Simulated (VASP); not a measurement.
# Hf4Si3O16 (a cell with a defect) in VASP: further runs, part 2 of 2

VASP 6.6.1.

## Step 3: Single point, PBE

The input, INCAR:

```
PREC = Accurate ; ENCUT = 520
EDIFF = 1E-6 ; ISMEAR = -1
SIGMA = 0.01 ; LREAL = F
LASPH = T ; NELM = 120
ALGO = Normal ; ISIF = 2
LWAVE = F ; LCHARG = T
GGA = PE ; LELF = T
LVHAR = T ; NBANDS = 91
GGA_COMPAT = F
```

The input, KPOINTS:

```
Automatic mesh
0
Gamma
  1 1 1
  0.25 0.25 0.25
```

The input, POSCAR:

```
Hf4Si3O16
1.0
    6.6453439200      0.0000000000      0.0000000000
    0.0000000000      6.6453439200      0.0000000000
    0.0000000000      0.0000000000      6.0143162900
Hf Si O
4 3 16
Direct
    0.0001787477     -0.0004016258      0.0107166487
    0.5043247163      0.4694221201      0.4812254220
   -0.0132800793      0.4983526993      0.2526069341
    0.4973071747      0.0577032825      0.7847921787
   -0.0016237592      0.4986493153      0.7597562516
    0.5056681863     -0.0121685220      0.2527894556
   -0.0019196153      0.0042440072      0.5138606034
    0.0008955423      0.8158573851      0.3362153663
    0.4943753054      0.3511371811      0.8097773951
    0.1948965908      0.4747479862      0.5951883564
    0.6852043031      0.0023914462      0.0726355668
    0.3188824064     -0.0156569830      0.0800803207
    0.8197672196      0.4974969599      0.5745775645
    0.0039774150      0.1807089069      0.3245332603
    0.4856598724      0.7671627479      0.6179061682
    0.2934281869      0.5075979006      0.2320652813
    0.8119318216      0.0155114225      0.6929001511
   -0.0086270858      0.6858259240      0.9372444566
    0.4849686954      0.1523482242      0.4451040673
   -0.0013991144      0.3159801052      0.9420100775
    0.5752953993      0.7826936502      0.3945065524
    0.1784250292      0.0119684035      0.7025105848
    0.6853865389      0.4441599910      0.1862301288
```

Potentials or basis: VASP PAW PBE potentials, release 64 (Hf_pv, Si, O).

Started as:

```console
$ cat potpaw_PBE.64/Hf_pv/POTCAR potpaw_PBE.64/Si/POTCAR potpaw_PBE.64/O/POTCAR > POTCAR
$ mpirun -np 1 vasp_std > vasp.out
```

OUTCAR:

```text
PREC = Accurate
   ENCUT = 520
   EDIFF = 1E-6
   ISMEAR = -1
   LREAL = F
   LASPH = T
   NELM = 120
   ISIF = 2
   GGA = PE

 ion  position               nearest neighbor table
   1  0.000  1.000  0.011-  11 2.13  18 2.13  20 2.14  12 2.16  22 2.20  14 2.24  17 2.29   8 2.31
                             7 2.99   7 3.03   4 3.59   3 3.62   4 3.63   3 3.64
   2  0.504  0.469  0.481-  16 2.07  19 2.12   9 2.13  15 2.15  23 2.15  10 2.17  13 2.18  21 2.20
                             4 3.29   6 3.48   3 3.49   3 3.71
[... 599 lines left out ...]
  Total        1.2832706      6.7839337      5.5092787     -0.4066589     -0.5951192     -1.3150080
  in kB        7.7411881     40.9233321     33.2341163     -2.4531250     -3.5899909     -7.9326407
  external PRESSURE =      27.2995455 kB  Pullay stress =       0.0000000 kB

 VOLUME and BASIS-vectors are now :
 -----------------------------------------------------------------------------
  energy-cutoff  :      520.00
  volume of cell :      265.60
      direct lattice vectors                 reciprocal lattice vectors
     6.645343920  0.000000000  0.000000000     0.150481301  0.000000000  0.000000000
     0.000000000  6.645343920  0.000000000     0.000000000  0.150481301  0.000000000
     0.000000000  0.000000000  6.014316290     0.000000000  0.000000000  0.166269939

 POSITION                                       TOTAL-FORCE (eV/Angst)
 -----------------------------------------------------------------------------------
      0.00119      6.64267      0.06445         0.058161      0.124833     -0.059299
      3.35141      3.11947      2.89424        -0.184503     -0.001098     -0.195656
      6.55709      3.31173      1.51926        -0.113088     -0.131120     -0.107643
      3.30478      0.38346      4.71999        -0.019213      0.157432     -0.017220
      6.63455      3.31370      4.56941         0.160238     -0.206624      0.035991
      3.36034      6.56448      1.52036        -0.009114      0.049314     -0.064363
[... 15 lines left out ...]
      1.18570      0.07953      4.22512         0.021270     -0.016777      0.090777
      4.55463      2.95160      1.12005         0.073006      0.135005      0.461839
 -----------------------------------------------------------------------------------
    total drift:                                0.000125      0.002024      0.000125

  FREE ENERGIE OF THE ION-ELECTRON SYSTEM (eV)
  ---------------------------------------------------
  free  energy   TOTEN  =      -197.3363988455 eV

  energy  without entropy=     -197.3341570695  energy(sigma->0) =     -197.33527796
```

OSZICAR:

```text
N       E                     dE             d eps       ncg     rms          rms(c)
DAV:   1     0.988514456524E+03    0.98851E+03   -0.82897E+04   736   0.158E+03
DAV:   2    -0.156544024551E+03   -0.11451E+04   -0.11153E+04   900   0.398E+02
DAV:   3    -0.226297382276E+03   -0.69753E+02   -0.69243E+02   856   0.948E+01
[... 14 lines left out ...]
DAV:  18    -0.197336393360E+03   -0.69808E-05   -0.13505E-03   840   0.944E-02    0.104E-01
DAV:  19    -0.197336397559E+03   -0.41989E-05   -0.22670E-04   872   0.394E-02    0.300E-02
DAV:  20    -0.197336399720E+03   -0.21612E-05   -0.28124E-05   784   0.194E-02    0.272E-02
DAV:  21    -0.197336398401E+03    0.13194E-05   -0.11637E-05   720   0.923E-03    0.487E-03
DAV:  22    -0.197336398846E+03   -0.44451E-06   -0.87426E-07   416   0.337E-03
   1 F= -.19733640E+03 E0= -.19733528E+03  d E =-.224178E-02
```

stdout:

```text
POSCAR found type information on POSCAR HfSiO
 POSCAR found :  3 types and      23 ions
 scaLAPACK will be used
 -----------------------------------------------------------------------------
|                                                                             |
|                                                                             |
|     You have a (more or less) 'large supercell' and for larger cells it     |
|     might be more efficient to use real-space projection operators.         |
|     Therefore, try LREAL= Auto in the INCAR file.                           |
|     Mind: For very accurate calculation, you might also keep the            |
|     reciprocal projection scheme (i.e. LREAL=.FALSE.).                      |
|                                                                             |
 -----------------------------------------------------------------------------

 LDA part: xc-table for (Slater+PW92), standard interpolation
 POSCAR, INCAR and KPOINTS ok, starting setup
 FFT: planning ... GRIDC
 FFT: planning ... GRID_SOFT
 FFT: planning ... GRID
 WAVECAR not read
 entering main loop
```

It took 6.5 min on 1 thread of Intel Xeon (Emerald Rapids), shared host; peak memory 0.37 GiB.

What came out:

```
Free energy            : -197.3364 eV
Pressure               : 2.7 GPa
Largest force          : 0.487 eV/Å
Band gap on the k mesh : 0.07 eV
```

Forces in eV/Å, atoms in the order of the input:
```
Hf   0.058  0.125 -0.059
Hf  -0.185 -0.001 -0.196
Hf  -0.113 -0.131 -0.108
Hf  -0.019  0.157 -0.017
Si   0.160 -0.207  0.036
Si  -0.009  0.049 -0.064
Si   0.054 -0.022  0.076
O   -0.016 -0.083 -0.118
O    0.170 -0.233 -0.220
O   -0.122  0.246 -0.021
O    0.110  0.012 -0.127
O   -0.104 -0.025 -0.142
O   -0.076 -0.049 -0.192
O   -0.037  0.098 -0.175
O   -0.056  0.011  0.128
O    0.110 -0.058  0.085
O   -0.125  0.013  0.109
O   -0.002  0.184  0.138
O    0.040  0.123  0.166
O    0.053 -0.189  0.167
O    0.013 -0.140 -0.020
O    0.021 -0.017  0.091
O    0.073  0.135  0.462
```

Stress tensor (GPa, compression positive):
```
 0.77 -0.25 -0.79
-0.25  4.09 -0.36
-0.79 -0.36  3.32
```

Levels at points of the mesh, in eV from the valence-band top:
| k point | band 71 | band 72 | band 73 | band 74 | band 75 | band 76 | band 77 | band 78 |
| --- | --- | --- | --- | --- | --- | --- | --- | --- |
| (0.25, 0.25, 0.25) | -0.45 | -0.26 | -0.18 | -0.10 | 0.21 | 3.74 | 5.14 | 5.45 |

Caveat: spin-orbit coupling is left out, which moves the levels of the heavy elements.

## Step 4: Single point, PBE

The input, INCAR:

```
SYSTEM = Hf4Si3O16
ALGO = Normal
EDIFF = 1E-6
ENCUT = 520
GGA = PE
GGA_COMPAT = .FALSE.
ISIF = 2
ISMEAR = -1
LASPH = .TRUE.
LCHARG = .FALSE.
LREAL = .FALSE.
LWAVE = .FALSE.
NBANDS = 91
NELM = 120
PREC = Accurate
SIGMA = 0.01
```

KPOINTS is that of step 3.

The input, POSCAR:

```
Hf4Si3O16
1.0
    6.6453439200      0.0000000000      0.0000000000
    0.0000000000      6.6453439200      0.0000000000
    0.0000000000      0.0000000000      6.0143162900
Hf Si O
4 3 16
Direct
    0.0055508038     -0.0252691211      0.0053660297
    0.5648631651      0.4854623085      0.5375560320
   -0.0233461205      0.4927031677      0.2340064826
    0.5068035666     -0.0115930794      0.7635190400
    0.4950974757      0.4938879070      1.0055892820
    0.5114221387     -0.0137476707      0.2666742025
    0.0058197138     -0.0133762829      0.5126140448
    0.0047111181      0.8080516320      0.3274304019
    0.4917652178      0.3070375325      0.8329337465
    0.2743776728      0.4736690889      0.3706228427
    0.6879130794     -0.0080739237      0.0773968274
    0.3230215059     -0.0108423282      0.0890518513
    0.8583472983      0.4826153527      0.5626827451
   -0.0180466205      0.1833382914      0.3482465669
    0.5095345013      0.6733874204      0.8253782742
    0.2897935793      0.5632009487      0.1471281119
    0.8231260964     -0.0133312890      0.6948056601
   -0.0486545172      0.6734340696      0.9388703101
    0.5191922407      0.1665940865      0.4553149299
    0.0146320493      0.2814077078      0.9851986019
    0.5226042537      0.8000881616      0.4457324608
    0.1930226660     -0.0203808865      0.6900623113
    0.6595843726      0.4734409592      0.1979372122
```

Potentials or basis: VASP PAW PBE potentials, release 64 (Hf_pv, Si, O).

Started as:

```console
$ cat potpaw_PBE.64/Hf_pv/POTCAR potpaw_PBE.64/Si/POTCAR potpaw_PBE.64/O/POTCAR > POTCAR
$ mpirun -np 1 vasp_std > vasp.out
```

OUTCAR:

```text
SYSTEM = Hf4Si3O16
   EDIFF = 1E-6
   ENCUT = 520
   GGA = PE
   ISIF = 2
   ISMEAR = -1
   LASPH = .TRUE.
   LREAL = .FALSE.
   NELM = 120
   PREC = Accurate

 ion  position               nearest neighbor table
   1  0.006  0.975  0.005-  20 2.04  18 2.07  11 2.16  12 2.17  17 2.23   8 2.23  22 2.27  14 2.49
                             7 2.96   7 3.05   3 3.49   4 3.62   4 3.64   3 3.71
   2  0.565  0.485  0.538-  13 1.96  23 2.14  15 2.17  10 2.18  21 2.18   9 2.19  19 2.20   5 2.85
                             5 3.23   3 3.29   4 3.59   4 3.63
   3  0.977  0.493  0.234-  20 2.07  23 2.12  13 2.13  10 2.15  18 2.15  14 2.17   8 2.18  16 2.20
                             2 3.29   5 3.48   1 3.49   1 3.71
   4  0.507  0.988  0.764-  15 2.13  22 2.13  17 2.14   9 2.16  19 2.20  11 2.24  21 2.29  12 2.31
                             6 2.99   6 3.03   2 3.59   1 3.62   2 3.63   1 3.64
   5  0.495  0.494  0.006-  23 1.60  15 1.61   9 1.62  16 1.67   2 2.85   2 3.23   3 3.48
   6  0.511  0.986  0.267-  11 1.63  21 1.64  12 1.65  19 1.65   4 2.99   4 3.03
   7  0.006  0.987  0.513-   8 1.63  17 1.64  22 1.64  14 1.65   1 2.96   1 3.05
   8  0.005  0.808  0.327-   7 1.63   3 2.18   1 2.23
   9  0.492  0.307  0.833-   5 1.62   4 2.16   2 2.19
  10  0.274  0.474  0.371-  16 1.47   3 2.15   2 2.18
  11  0.688  0.992  0.077-   6 1.63   1 2.16   4 2.24
  12  0.323  0.989  0.089-   6 1.65   1 2.17   4 2.31
  13  0.858  0.483  0.563-   2 1.96   3 2.13
  14  0.982  0.183  0.348-   7 1.65   3 2.17   1 2.49
  15  0.510  0.673  0.825-   5 1.61   4 2.13   2 2.17
  16  0.290  0.563  0.147-  10 1.47   5 1.67   3 2.20
  17  0.823  0.987  0.695-   7 1.64   4 2.14   1 2.23
  18  0.951  0.673  0.939-   1 2.07   3 2.15
  19  0.519  0.167  0.455-   6 1.65   2 2.20   4 2.20
  20  0.015  0.281  0.985-   1 2.04   3 2.07
  21  0.523  0.800  0.446-   6 1.64   2 2.18   4 2.29
  22  0.193  0.980  0.690-   7 1.64   4 2.13   1 2.27
  23  0.660  0.473  0.198-   5 1.60   3 2.12   2 2.14

  LATTYP: Found a simple tetragonal cell.
 ALAT       =     6.6453439200
 C/A-ratio  =     0.9050421411

  Lattice vectors:

 A1 = (   6.6453439200,   0.0000000000,   0.0000000000)
 A2 = (   0.0000000000,   6.6453439200,   0.0000000000)
[... 175 lines left out ...]
   LHFCALC =     F    Hartree Fock is set to
   AEXX    =    0.0000 exact exchange contribution
   IVDW    =     0    specifies the selected vdW correction
   LEPSILON=     F    determine dielectric tensor
   LRPA    =     F    only Hartree local field effects (RPA)
 non-spin polarized calculation
  energy-cutoff  :      520.00
  volume of cell :      265.60
 maximum number of plane-waves:      7147
 NGX is ok and might be reduce to    50
   NGX = 25   NGY = 25   NGZ = 23

 number of electron     147.9999995 magnetization

 Free energy of the ion-electron system (eV)
  ---------------------------------------------------
  ext. energy  EPLUGINS =         0.00000000
  ---------------------------------------------------
  free energy    TOTEN  =      -197.33575634 eV

  energy without entropy =     -197.33349779  energy(sigma->0) =     -197.33462707

 E-fermi :   2.5331     XC(G=0): -10.6029

 val. band max:        2.5028130985   @ k =  -0.2500  -0.2500   0.2500
 cond. band min:       2.5685574408   @ k =  -0.2500  -0.2500   0.2500
 fundamental gap:      0.0657443423
 Fermi energy:         2.5331456822

 k-point     1 :       0.2500    0.2500    0.2500
  band No.  band energies     occupation
      1     -27.3079      2.00000
      2     -27.2413      2.00000
      3     -27.2163      2.00000
      4     -27.0880      2.00000
      5     -26.9712      2.00000
      6     -26.8500      2.00000
[... 345 lines left out ...]
     85       9.0627      0.00000
     86       9.2583      0.00000
 [bands above 86 left out]

------------------------ aborting loop because EDIFF is reached ----------------------------------------

  FORCE on cell =-STRESS in cart. coord.  units (eV):
  Direction    XX          YY          ZZ          XY          YZ          ZX
  --------------------------------------------------------------------------------------
  -------------------------------------------------------------------------------------
  Total        6.7970366      1.2740144      5.5354177     -0.3989522     -1.3055992     -0.6002889
  in kB       41.0023738      7.6853514     33.3917973     -2.4066354     -7.8758832     -3.6211765
  external PRESSURE =      27.3598408 kB  Pullay stress =       0.0000000 kB

 VOLUME and BASIS-vectors are now :
 -----------------------------------------------------------------------------
  energy-cutoff  :      520.00
  volume of cell :      265.60
      direct lattice vectors                 reciprocal lattice vectors
     6.645343920  0.000000000  0.000000000     0.150481301  0.000000000  0.000000000
     0.000000000  6.645343920  0.000000000     0.000000000  0.150481301  0.000000000
     0.000000000  0.000000000  6.014316290     0.000000000  0.000000000  0.166269939

 POSITION                                       TOTAL-FORCE (eV/Angst)
 -----------------------------------------------------------------------------------
      0.03689      6.47742      0.03227        -0.132439     -0.119036     -0.109817
      3.75371      3.22606      3.23303         0.163463     -0.013265     -0.011734
      6.49020      3.27418      1.40739        -0.008281     -0.196175     -0.193608
      3.36788      6.56830      4.59204         0.123618      0.049509     -0.057252
      3.29009      3.28205      0.03362         0.050290     -0.009556     -0.074040
      3.39858      6.55399      1.60386        -0.023690      0.046307      0.077529
[... 15 lines left out ...]
      1.28270      6.50991      4.15025         0.181941     -0.002488      0.139358
      4.38317      3.14618      1.19046         0.121153      0.034370      0.167600
 -----------------------------------------------------------------------------------
    total drift:                                0.001144      0.000116      0.000070

  FREE ENERGIE OF THE ION-ELECTRON SYSTEM (eV)
  ---------------------------------------------------
  free  energy   TOTEN  =      -197.3357563413 eV

  energy  without entropy=     -197.3334977902  energy(sigma->0) =     -197.33462707
```

OSZICAR:

```text
N       E                     dE             d eps       ncg     rms          rms(c)
DAV:   1     0.988934073239E+03    0.98893E+03   -0.82786E+04   728   0.158E+03
DAV:   2    -0.157808396150E+03   -0.11467E+04   -0.11169E+04   916   0.398E+02
DAV:   3    -0.226362752040E+03   -0.68554E+02   -0.68081E+02   864   0.943E+01
[... 14 lines left out ...]
DAV:  18    -0.197335738060E+03    0.13072E-03   -0.87543E-04   904   0.105E-01    0.666E-02
DAV:  19    -0.197335765299E+03   -0.27239E-04   -0.18042E-04   864   0.424E-02    0.726E-02
DAV:  20    -0.197335757220E+03    0.80791E-05   -0.16877E-04   920   0.270E-02    0.360E-02
DAV:  21    -0.197335756461E+03    0.75868E-06   -0.12057E-05   808   0.113E-02    0.176E-02
DAV:  22    -0.197335756341E+03    0.12018E-06   -0.95358E-06   672   0.861E-03
   1 F= -.19733576E+03 E0= -.19733463E+03  d E =-.225855E-02
```

stdout:

```text
POSCAR found type information on POSCAR HfSiO
 POSCAR found :  3 types and      23 ions
 scaLAPACK will be used
 -----------------------------------------------------------------------------
|                                                                             |
|                                                                             |
|     You have a (more or less) 'large supercell' and for larger cells it     |
|     might be more efficient to use real-space projection operators.         |
|     Therefore, try LREAL= Auto in the INCAR file.                           |
|     Mind: For very accurate calculation, you might also keep the            |
|     reciprocal projection scheme (i.e. LREAL=.FALSE.).                      |
|                                                                             |
 -----------------------------------------------------------------------------

 LDA part: xc-table for (Slater+PW92), standard interpolation
 POSCAR, INCAR and KPOINTS ok, starting setup
 FFT: planning ... GRIDC
 FFT: planning ... GRID_SOFT
 FFT: planning ... GRID
 WAVECAR not read
 entering main loop
```

Wall time 6.5 min (1 thread of Intel Xeon 8481C, shared host); peak memory 0.37 GiB.

Results:

```
Free energy            : -197.3358 eV
Pressure               : 2.7 GPa
Largest force          : 0.495 eV/Å
Band gap on the k mesh : 0.07 eV
```

Forces on the atoms (eV/Å):
```
Hf  -0.132 -0.119 -0.110
Hf   0.163 -0.013 -0.012
Hf  -0.008 -0.196 -0.194
Hf   0.124  0.050 -0.057
Si   0.050 -0.010 -0.074
Si  -0.024  0.046  0.078
Si  -0.204  0.168  0.034
O   -0.047 -0.073 -0.196
O   -0.026 -0.101 -0.140
O    0.012 -0.051  0.128
O    0.099 -0.031 -0.177
O   -0.081 -0.019 -0.118
O   -0.236  0.169 -0.227
O    0.240 -0.130 -0.017
O    0.010  0.109 -0.126
O   -0.135  0.019 -0.015
O   -0.186  0.057  0.168
O    0.140  0.078  0.468
O   -0.015  0.024  0.089
O   -0.059  0.113  0.082
O    0.013 -0.120  0.107
O    0.182 -0.002  0.139
O    0.121  0.034  0.168
```

Caveat: spin-orbit coupling is left out, which moves the levels of the heavy elements.

## Step 5: Summary

| level | potentials or basis | cell | gap on the mesh (eV) | pressure (GPa) | largest force (eV/Å) |
| --- | --- | --- | --- | --- | --- |
| LDA | VASP PAW LDA potentials, release 64 (Hf_pv, Si, O) | as given, atomic positions A | 0.01 | -11.3 | 0.89 |
| PBE | VASP PAW PBE potentials, release 64 (Hf_pv, Si, O) | as given, atomic positions B | 0.07 | 2.7 | 0.49 |
| PBE | VASP PAW PBE potentials, release 64 (Hf_pv, Si, O) | as given, atomic positions C | 0.07 | 2.7 | 0.49 |

Alike in all rows: task single point; no spin polarisation; k mesh 1 × 1 × 1, shifted; cutoff (eV) 520; smearing fermi-dirac 0.01 eV.

Caveats: spin-orbit coupling is left out, which moves the levels of the heavy elements.

Total energies depend on the potentials used, so only differences within one code and one set of settings carry meaning.
